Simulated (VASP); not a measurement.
# AlCo (Pm-3m) in VASP: notebook

Runs on AlCo. Level: PBE. Tasks: single point.

Program: VASP 6.6.1. These are calculated values, not measurements. Logs are shortened: lines on timing, memory, paths and dates and some standing lists are left out, and cuts for length are marked.

## Step 1: The cell of the first run

Symmetry: Pm-3m, No. 221, cubic system. Conventional cell: a = 2.733 Å, b = 2.733 Å, c = 2.733 Å, α = 90.00°, β = 90.00°, γ = 90.00°. Al (site symmetry m-3m) has 8 Co at 2.37 Å and 6 Al at 2.73 Å within 3.1 Å. Within 3.1 Å of Co (site symmetry m-3m) lie 8 Al at 2.37 Å and 6 Co at 2.73 Å.

## Step 2: Single point, PBE (10.21 Å³/atom)

Input file INCAR:

```
ALGO     = Normal         # electronic algorithm
EDIFF    = 1E-7           # SCF threshold, eV
ENCUT    = 520            # plane-wave cutoff, eV
GGA      = PE             # functional
ISIF     = 2              # what is computed and relaxed
ISMEAR   = 0              # smearing method
LASPH    = T              # aspherical terms in the spheres
LCHARG   = F              # write CHGCAR
LREAL    = F              # projectors in reciprocal space
LWAVE    = F              # write WAVECAR
NBANDS   = 13             # bands
NELM     = 60             # most SCF steps
PREC     = Accurate       # precision mode
SIGMA    = 0.1            # smearing width, eV
```

Input file KPOINTS:

```
k-points
0
Gamma
  14 14 14
```

Input file POSCAR:

```
AlCo
1.0
    2.7329323612      0.0000000000      0.0000000000
    0.0000000000      2.7329323612      0.0000000000
    0.0000000000      0.0000000000      2.7329323612
Al Co
1 1
Direct
    0.0000000000      0.0000000000      0.0000000000
    0.5000000000      0.5000000000      0.5000000000
```

Potentials or basis: VASP PAW PBE potentials, release 64 (Al, Co).

Run with:

```
$ cat potpaw_PBE.64/Al/POTCAR potpaw_PBE.64/Co/POTCAR > POTCAR
$ mpirun -np 1 vasp_std > vasp.out
```

OUTCAR:

```text
EDIFF = 1E-7
   ENCUT = 520
   GGA = PE
   ISIF = 2
   ISMEAR = 0
   LASPH = T
   LREAL = F
   NELM = 60
   PREC = Accurate

 ion  position               nearest neighbor table
   1  0.000  0.000  0.000-   2 2.37   2 2.37   2 2.37   2 2.37   2 2.37   2 2.37   2 2.37   2 2.37

   2  0.500  0.500  0.500-   1 2.37   1 2.37   1 2.37   1 2.37   1 2.37   1 2.37   1 2.37   1 2.37

  LATTYP: Found a simple cubic cell.
 ALAT       =     2.7329323612

  Lattice vectors:

 A1 = (   2.7329323612,   0.0000000000,   0.0000000000)
 A2 = (   0.0000000000,   2.7329323612,   0.0000000000)
 A3 = (   0.0000000000,   0.0000000000,   2.7329323612)

Analysis of symmetry for initial positions (statically):
=====================================================================
 Subroutine PRICEL returns:
 Original cell was already a primitive cell.

 Routine SETGRP: Setting up the symmetry group for a
 simple cubic supercell.

 Subroutine GETGRP returns: Found 48 space group operations
 (whereof 48 operations were pure point group operations)
 out of a pool of 48 trial point group operations.

The static configuration has the point symmetry O_h .

Analysis of symmetry for dynamics (positions and initial velocities):
=====================================================================
 Subroutine PRICEL returns:
 Original cell was already a primitive cell.

 Routine SETGRP: Setting up the symmetry group for a
 simple cubic supercell.

 Subroutine GETGRP returns: Found 48 space group operations
 (whereof 48 operations were pure point group operations)
 out of a pool of 48 trial point group operations.

The dynamic configuration has the point symmetry O_h .

 Subroutine INISYM returns: Found 48 space group operations
 (whereof 48 operations are pure point group operations),
 and found     1 'primitive' translations

----------------------------------------------------------------------------------------

                                     Primitive cell

  volume of cell :      20.4121

  direct lattice vectors                    reciprocal lattice vectors
     2.732932361  0.000000000  0.000000000     0.365907336  0.000000000  0.000000000
     0.000000000  2.732932361  0.000000000     0.000000000  0.365907336  0.000000000
     0.000000000  0.000000000  2.732932361     0.000000000  0.000000000  0.365907336

  length of vectors
     2.732932361  2.732932361  2.732932361     0.365907336  0.365907336  0.365907336

  position of ions in fractional coordinates (direct lattice)
     0.000000000  0.000000000  0.000000000
[... 89 lines left out ...]
   NELECT =      12.0000    total number of electrons
   NUPDOWN=      -1.0000    fix difference up-down
   EMIN   =  10.00;   EMAX   =-10.00  energy-range for DOS
   EFERMI =   0.00;   METHOD = LEGACY
   ISMEAR =     0;   SIGMA  =   0.10  broadening in eV -4-tet -1-fermi 0-gaus
   EFERMI_NEDOS =   21; number of points for ismear=-14 and -15
   IALGO  =     38    algorithm
   IMIX   =      4    mixing-type and parameters
     AMIX     =   0.40;   BMIX     =  1.00
     AMIX_MAG =   1.60;   BMIX_MAG =  1.00
  volume/ion in A,a.u.               =      10.21        68.87
  Fermi-wavevector in a.u.,A,eV,Ry     =   1.371428  2.591623 25.590040  1.880815
  Thomas-Fermi vector in A             =   2.497126
   LORBIT       =      0    0 simple, 1 ext, 2 COOP (PROOUT), +10 PAW based schemes
   GGA     = PE    functional components
   LHFCALC =     F    Hartree Fock is set to
   AEXX    =    0.0000 exact exchange contribution
   IVDW    =     0    specifies the selected vdW correction
   LEPSILON=     F    determine dielectric tensor
   LRPA    =     F    only Hartree local field effects (RPA)
 non-spin polarized calculation
 Gauss-broadening in eV      SIGMA  =   0.10
  energy-cutoff  :      520.00
  volume of cell :       20.41
 maximum number of plane-waves:       564
   NGX = 11   NGY = 11   NGZ = 11

 number of electron      12.0000008 magnetization

 Free energy of the ion-electron system (eV)
  ---------------------------------------------------
  ext. energy  EPLUGINS =         0.00000000
  ---------------------------------------------------
  free energy    TOTEN  =       -11.75907483 eV

  energy without entropy =      -11.75614937  energy(sigma->0) =      -11.75761210

 E-fermi :  12.3948     XC(G=0): -12.8918

 val. band max:       12.3624817387   @ k =   0.5000   0.3571   0.0000
 cond. band min:      12.3980844041   @ k =   0.5000   0.3571   0.0714
 fundamental gap:      0.0356026654
 Fermi energy:        12.3947834496

 k-point     1 :       0.0000    0.0000    0.0000
  band No.  band energies     occupation
      1       0.4089      2.00000
      2       8.7874      2.00000
      3       8.7874      2.00000
      4      11.3608      2.00000
      5      11.3608      2.00000
      6      11.3608      2.00000
      7      19.0047      0.00000
      8      19.0047      0.00000
      9      19.0047      0.00000
     10      21.6339      0.00000
     11      21.6339      0.00000
     12      30.1151      0.00000
     13      35.5951      0.00000
[... 354 lines left out ...]
  band No.  band energies     occupation
      1       3.7674      2.00000
      2       7.8013      2.00000
      3       9.3734      2.00000
      4      10.1777      2.00000
      5      10.5779      2.00000
      6      11.0670      2.00000
      7      13.1890      0.00000
      8      17.4167      0.00000
      9      21.3541      0.00000
     10      23.1933      0.00000
     11      25.6705      0.00000
     12      28.2102      0.00000
     13      30.4884      0.00000

 [... further k-points ...]

------------------------ aborting loop because EDIFF is reached ----------------------------------------

  FORCE on cell =-STRESS in cart. coord.  units (eV):
  Direction    XX          YY          ZZ          XY          YZ          ZX
  --------------------------------------------------------------------------------------
  -------------------------------------------------------------------------------------
  Total        3.8203238      3.8203238      3.8203238     -0.0000000     -0.0000000      0.0000000
  in kB      299.8638448    299.8638448    299.8638448     -0.0000000     -0.0000000      0.0000000
  external PRESSURE =     299.8638448 kB  Pullay stress =       0.0000000 kB

 VOLUME and BASIS-vectors are now :
 -----------------------------------------------------------------------------
  energy-cutoff  :      520.00
  volume of cell :       20.41
      direct lattice vectors                 reciprocal lattice vectors
     2.732932361  0.000000000  0.000000000     0.365907336  0.000000000  0.000000000
     0.000000000  2.732932361  0.000000000     0.000000000  0.365907336  0.000000000
     0.000000000  0.000000000  2.732932361     0.000000000  0.000000000  0.365907336

 POSITION                                       TOTAL-FORCE (eV/Angst)
 -----------------------------------------------------------------------------------
      0.00000      0.00000      0.00000         0.000000      0.000000      0.000000
      1.36647      1.36647      1.36647         0.000000      0.000000      0.000000
 -----------------------------------------------------------------------------------
    total drift:                               -0.000000      0.000000     -0.000000

  FREE ENERGIE OF THE ION-ELECTRON SYSTEM (eV)
  ---------------------------------------------------
  free  energy   TOTEN  =       -11.7590748301 eV

  energy  without entropy=      -11.7561493718  energy(sigma->0) =      -11.75761210
```

OSZICAR:

```text
N       E                     dE             d eps       ncg     rms          rms(c)
DAV:   1     0.380331625596E+02    0.38033E+02   -0.53095E+03  3184   0.102E+03
DAV:   2    -0.117750562317E+02   -0.49808E+02   -0.45358E+02  3295   0.177E+02
DAV:   3    -0.134465348556E+02   -0.16715E+01   -0.16615E+01  3746   0.372E+01
DAV:   4    -0.134715821731E+02   -0.25047E-01   -0.25041E-01  3723   0.416E+00
DAV:   5    -0.134724128285E+02   -0.83066E-03   -0.83063E-03  3881   0.810E-01    0.136E+01
DAV:   6    -0.152205883997E+02   -0.17482E+01   -0.49764E+01  3655   0.944E+01    0.147E+01
DAV:   7    -0.118093697273E+02    0.34112E+01   -0.23149E+01  3670   0.598E+01    0.209E+00
DAV:   8    -0.117721867287E+02    0.37183E-01   -0.14349E-01  3698   0.308E+00    0.108E+00
DAV:   9    -0.117592643412E+02    0.12922E-01   -0.23766E-02  4390   0.190E+00    0.240E-01
DAV:  10    -0.117590911338E+02    0.17321E-03   -0.49209E-04  4083   0.238E-01    0.152E-01
DAV:  11    -0.117590745402E+02    0.16594E-04   -0.18358E-05  3884   0.308E-02    0.161E-02
DAV:  12    -0.117590745575E+02   -0.17276E-07   -0.60580E-06  4234   0.305E-02    0.536E-03
DAV:  13    -0.117590747513E+02   -0.19389E-06   -0.91184E-08  2640   0.271E-03    0.141E-03
DAV:  14    -0.117590748301E+02   -0.78771E-07   -0.92106E-09  2035   0.129E-03
   1 F= -.11759075E+02 E0= -.11757612E+02  d E =-.292546E-02
```

stdout:

```text
POSCAR found type information on POSCAR AlCo
 POSCAR found :  2 types and       2 ions
 scaLAPACK will be used
 LDA part: xc-table for (Slater+PW92), standard interpolation
 POSCAR, INCAR and KPOINTS ok, starting setup
 FFT: planning ... GRIDC
 FFT: planning ... GRID_SOFT
 FFT: planning ... GRID
 WAVECAR not read
 entering main loop
```

Run time: 60 s. Hardware: 1 thread of Intel Xeon 8259CL, shared host; peak memory 0.15 GiB.

Results:

```
Free energy            : -11.7591 eV
Pressure               : 30.0 GPa
Band gap on the k mesh : zero (bands 6 and 7 overlap by 2.67 eV)
```

Levels at points of the mesh, in eV from the Fermi level:
```csv
k point,band 2,band 3,band 4,band 5,band 6,band 7,band 8,band 9,band 10,band 11
"(0.00, 0.00, 0.00)",-3.61,-3.61,-1.03,-1.03,-1.03,6.61,6.61,6.61,9.24,9.24
"(0.50, 0.00, 0.00)",-7.25,-2.89,-2.06,-2.06,-0.90,0.23,8.51,11.31,11.31,13.05
"(0.50, 0.50, 0.00)",-3.62,-2.97,-2.97,-1.85,-1.85,-0.30,2.81,4.21,14.24,16.95
"(0.50, 0.50, 0.50)",-4.60,-4.60,-0.26,-0.26,2.36,2.36,2.36,5.32,6.02,6.02
```

Caveat: the cell stands under pressure; the run has no spin polarisation.

## Step 3: Single point, PBE (10.55 Å³/atom)

This run uses another cell than the first one, of 10.55 Å³/atom.

Input file INCAR:

```
ALGO = Normal
EDIFF = 1E-7
ENCUT = 520
GGA = PE
ISIF = 2
ISMEAR = 0
LASPH = T
LCHARG = F
LREAL = F
LWAVE = F
NBANDS = 13
NELM = 60
PREC = Accurate
SIGMA = 0.1
```

KPOINTS is that of step 2.

Input file POSCAR:

```
AlCo
1.0
    2.7636420368      0.0000000000      0.0000000000
    0.0000000000      2.7636420368      0.0000000000
    0.0000000000      0.0000000000      2.7636420368
Al Co
1 1
Direct
    0.0000000000      0.0000000000      0.0000000000
    0.5000000000      0.5000000000      0.5000000000
```

Potentials or basis: VASP PAW PBE potentials, release 64 (Al, Co).

Run with:

```
$ cat potpaw_PBE.64/Al/POTCAR potpaw_PBE.64/Co/POTCAR > POTCAR
$ mpirun -np 1 vasp_std > vasp.out
```

Run time: 69 s. Hardware: 1 thread of Intel Xeon 8259CL, shared host; peak memory 0.16 GiB.

The run converged. Its results:

```yaml
Free_energy: -11.8683 eV
Pressure: 20.6 GPa
Band_gap_on_the_k_mesh: zero (bands 6 and 7 overlap by 2.65 eV)
```

Levels at points of the mesh, in eV from the Fermi level:
| k point | band 3 | band 4 | band 5 | band 6 | band 7 | band 8 | band 9 | band 10 |
| --- | --- | --- | --- | --- | --- | --- | --- | --- |
| (0.00, 0.00, 0.00) | -3.43 | -0.98 | -0.98 | -0.98 | 6.43 | 6.43 | 6.43 | 9.10 |
| (0.50, 0.00, 0.00) | -2.75 | -1.97 | -1.97 | -0.85 | 0.21 | 8.48 | 11.12 | 11.12 |
| (0.50, 0.50, 0.00) | -2.90 | -2.90 | -1.75 | -1.75 | -0.29 | 2.69 | 3.99 | 13.83 |
| (0.50, 0.50, 0.50) | -4.42 | -0.25 | -0.25 | 2.36 | 2.36 | 2.36 | 4.98 | 5.82 |

Caveat: the cell stands under pressure; the run has no spin polarisation. Spin polarisation is off, so any magnetic state and its effect on volume and gap are missing.

## Step 4: Single point, PBE (10.90 Å³/atom)

This run uses another cell than the first one, of 10.90 Å³/atom.

Input file INCAR:

```
  ALGO = Normal
  EDIFF = 1E-7
  ENCUT = 520
  GGA = PE
  ISIF = 2
  ISMEAR = 0
  LASPH = T
  LCHARG = F
  LREAL = F
  LWAVE = F
  NBANDS = 13
  NELM = 100
  PREC = Accurate
  SIGMA = 0.1
```

KPOINTS is that of step 3.

Input file POSCAR:

```
AlCo
1.0
    2.7936839778      0.0000000000      0.0000000000
    0.0000000000      2.7936839778      0.0000000000
    0.0000000000      0.0000000000      2.7936839778
Al Co
1 1
Direct
    0.0000000000      0.0000000000      0.0000000000
    0.5000000000      0.5000000000      0.5000000000
```

Potentials or basis: VASP PAW PBE potentials, release 64 (Al, Co).

Run with:

```
$ cat potpaw_PBE.64/Al/POTCAR potpaw_PBE.64/Co/POTCAR > POTCAR
$ mpirun -np 1 vasp_std > vasp.out
```

OUTCAR:

```text
EDIFF = 1E-7
   ENCUT = 520
   GGA = PE
   ISIF = 2
   ISMEAR = 0
   LASPH = T
   LREAL = F
   NELM = 100
   PREC = Accurate

 ion  position               nearest neighbor table
   1  0.000  0.000  0.000-   2 2.42   2 2.42   2 2.42   2 2.42   2 2.42   2 2.42   2 2.42   2 2.42

   2  0.500  0.500  0.500-   1 2.42   1 2.42   1 2.42   1 2.42   1 2.42   1 2.42   1 2.42   1 2.42

  LATTYP: Found a simple cubic cell.
 ALAT       =     2.7936839778

  Lattice vectors:

 A1 = (   2.7936839778,   0.0000000000,   0.0000000000)
 A2 = (   0.0000000000,   2.7936839778,   0.0000000000)
 A3 = (   0.0000000000,   0.0000000000,   2.7936839778)

Analysis of symmetry for initial positions (statically):
=====================================================================
 Subroutine PRICEL returns:
 Original cell was already a primitive cell.

 Routine SETGRP: Setting up the symmetry group for a
 simple cubic supercell.

 Subroutine GETGRP returns: Found 48 space group operations
 (whereof 48 operations were pure point group operations)
 out of a pool of 48 trial point group operations.

The static configuration has the point symmetry O_h .

[... 174 lines left out ...]
      5      10.4849      2.00000
      6      10.4849      2.00000
      7      17.6767      0.00000
      8      17.6767      0.00000
      9      17.6767      0.00000
     10      20.3848      0.00000
     11      20.3848      0.00000
     12      27.7527      0.00000
     13      33.7725      0.00000
[... 354 lines left out ...]
  band No.  band energies     occupation
      1       3.1327      2.00000
      2       7.1102      2.00000
      3       8.6689      2.00000
      4       9.4016      2.00000
      5       9.7697      2.00000
      6      10.2205      2.00000
      7      12.1342      0.00000
      8      16.1382      0.00000
      9      20.0817      0.00000
     10      21.6836      0.00000
     11      24.0778      0.00000
     12      26.5396      0.00000
     13      28.8296      0.00000

 [... further k-points ...]

------------------------ aborting loop because EDIFF is reached ----------------------------------------

  FORCE on cell =-STRESS in cart. coord.  units (eV):
  Direction    XX          YY          ZZ          XY          YZ          ZX
  --------------------------------------------------------------------------------------
  -------------------------------------------------------------------------------------
  Total        1.7098445      1.7098445      1.7098445      0.0000000      0.0000000     -0.0000000
  in kB      125.6421497    125.6421497    125.6421497      0.0000000      0.0000000     -0.0000000
  external PRESSURE =     125.6421497 kB  Pullay stress =       0.0000000 kB

 VOLUME and BASIS-vectors are now :
 -----------------------------------------------------------------------------
  energy-cutoff  :      520.00
  volume of cell :       21.80
      direct lattice vectors                 reciprocal lattice vectors
     2.793683978  0.000000000  0.000000000     0.357950294  0.000000000  0.000000000
     0.000000000  2.793683978  0.000000000     0.000000000  0.357950294  0.000000000
     0.000000000  0.000000000  2.793683978     0.000000000  0.000000000  0.357950294

 POSITION                                       TOTAL-FORCE (eV/Angst)
 -----------------------------------------------------------------------------------
      0.00000      0.00000      0.00000         0.000000      0.000000      0.000000
      1.39684      1.39684      1.39684         0.000000      0.000000      0.000000
 -----------------------------------------------------------------------------------
    total drift:                                0.000000     -0.000000     -0.000000

  FREE ENERGIE OF THE ION-ELECTRON SYSTEM (eV)
  ---------------------------------------------------
  free  energy   TOTEN  =       -11.9397918493 eV

  energy  without entropy=      -11.9365847790  energy(sigma->0) =      -11.93818831
```

Wall time 75 s (1 thread of Intel Xeon 8259CL, shared host); peak memory 0.17 GiB.

Results:

| Quantity | Value |
| --- | --- |
| Free energy | -11.9398 eV |
| Pressure | 12.6 GPa |
| Band gap on the k mesh | zero (bands 6 and 7 overlap by 2.64 eV) |

Levels at points of the mesh, in eV from the Fermi level:
| k point | band 2 | band 3 | band 4 | band 5 | band 6 | band 7 | band 8 | band 9 | band 10 | band 11 |
| --- | --- | --- | --- | --- | --- | --- | --- | --- | --- | --- |
| (0.00, 0.00, 0.00) | -3.26 | -3.26 | -0.94 | -0.94 | -0.94 | 6.25 | 6.25 | 6.25 | 8.96 | 8.96 |
| (0.50, 0.00, 0.00) | -6.96 | -2.61 | -1.88 | -1.88 | -0.81 | 0.19 | 8.45 | 10.93 | 10.93 | 12.28 |
| (0.50, 0.50, 0.00) | -3.32 | -2.83 | -2.83 | -1.67 | -1.67 | -0.28 | 2.59 | 3.79 | 13.44 | 16.35 |
| (0.50, 0.50, 0.50) | -4.25 | -4.25 | -0.24 | -0.24 | 2.37 | 2.37 | 2.37 | 4.66 | 5.63 | 5.63 |

Caveat: the cell stands under pressure; the run has no spin polarisation. Spin polarisation is off, so any magnetic state and its effect on volume and gap are missing.

## Step 5: Summary

```csv
cell,gap on the mesh (eV),pressure (GPa)
"a = 2.733 Å, 2 atoms",none,30.0
"a = 2.764 Å, 2 atoms",none,20.6
"a = 2.794 Å, 2 atoms",none,12.6
```

Alike in all rows: task single point; level PBE; potentials or basis VASP PAW PBE potentials, release 64 (Al, Co); no spin polarisation; k mesh 14 × 14 × 14; cutoff (eV) 520; smearing gaussian 0.1 eV.

Caveats: the cell stands under pressure; the run has no spin polarisation.

Total energies depend on the potentials used, so only differences within one code and one set of settings carry meaning.
